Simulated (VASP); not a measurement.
A run of VASP 6.6.1:

The input INCAR:

```
PREC = Accurate
ENCUT = 600
EDIFF = 1E-6
ISMEAR = -5
SIGMA = 0.05
LREAL = F
LASPH = T
NELM = 120
ALGO = Normal
ISIF = 2
LWAVE = F
LCHARG = F
GGA = PE
NBANDS = 16
GGA_COMPAT = F
```

Contents of KPOINTS:

```
regular mesh
0
Gamma
  8 8 8
```

File POSCAR:

```
CuI
1.0
    0.0000000000      3.0315000000      3.0315000000
    3.0315000000      0.0000000000      3.0315000000
    3.0315000000      3.0315000000      0.0000000000
I Cu
1 1
Direct
    0.0000000000      0.0000000000      0.0000000000
    0.7500000000      0.7500000000      0.7500000000
```

Potentials or basis: VASP PAW PBE potentials, release 64 (I, Cu).

The run is started by

```console
$ cat potpaw_PBE.64/I/POTCAR potpaw_PBE.64/Cu/POTCAR > POTCAR
$ mpirun -np 1 vasp_std > vasp.out
```

Hardware: 1 thread of Intel Xeon 8259CL, on a shared host.

Task: Estimate the wall time of this run.

Result: Run time: 56 s on 1 thread of Intel Xeon 8259CL, on a shared host, peak memory 0.22 GiB. Counts: scf iterations 14, k points 29.
